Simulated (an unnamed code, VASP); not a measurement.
# Fe in VASP and in the unnamed code

```xyz
1
Lattice="-1.3498 1.3498 1.3498 1.3498 -1.3498 1.3498 1.3498 1.3498 -1.3498" Properties=species:S:1:pos:R:3 pbc="T T T"
Fe    0.0000    0.0000    0.0000
```

Alike in both runs: task single point; functional LDA; k mesh 16 × 16 × 16; occupations fermi-dirac, width 1 eV; no spin polarisation.

```csv
,VASP,unnamed code
version,VASP 6.6.1,unnamed code
potentials or method,"VASP PAW LDA potentials, release 64 (Fe), cutoff 600 eV","plane waves (420 eV) with PAW, scalar-relativistic"
valence electrons in the cell,8,16
```

VASP gave:

| Quantity | Value |
| --- | --- |
| pressure (GPa) | 35.8 |

Task: Estimate the unnamed code's values.

Result: Pressure (GPa): 35.7.

LDA's correlation is that of Perdew and Zunger in VASP and of Perdew and Wang (1992) in the unnamed code. Both programs put the cell under a high pressure, so it lies far from rest at this level. VASP's potentials hold 8 valence electrons a cell and the unnamed code's 16, so a difference there can come from the potentials and not from the codes.

Run times:

- unnamed code: 0.7 s of wall time on 2 threads of an Arm Neoverse V2, started by `dft run input.yaml --threads 2 --pin off --max-ram 5120MiB --backend cpu --events-out ev --progress --plain --runs-dir out`.

Each time is that of a single run on a host shared with other jobs, which can slow it. A run may also have computed things that aren't shown. The unnamed code was a development build. These times show the scale of the cost.
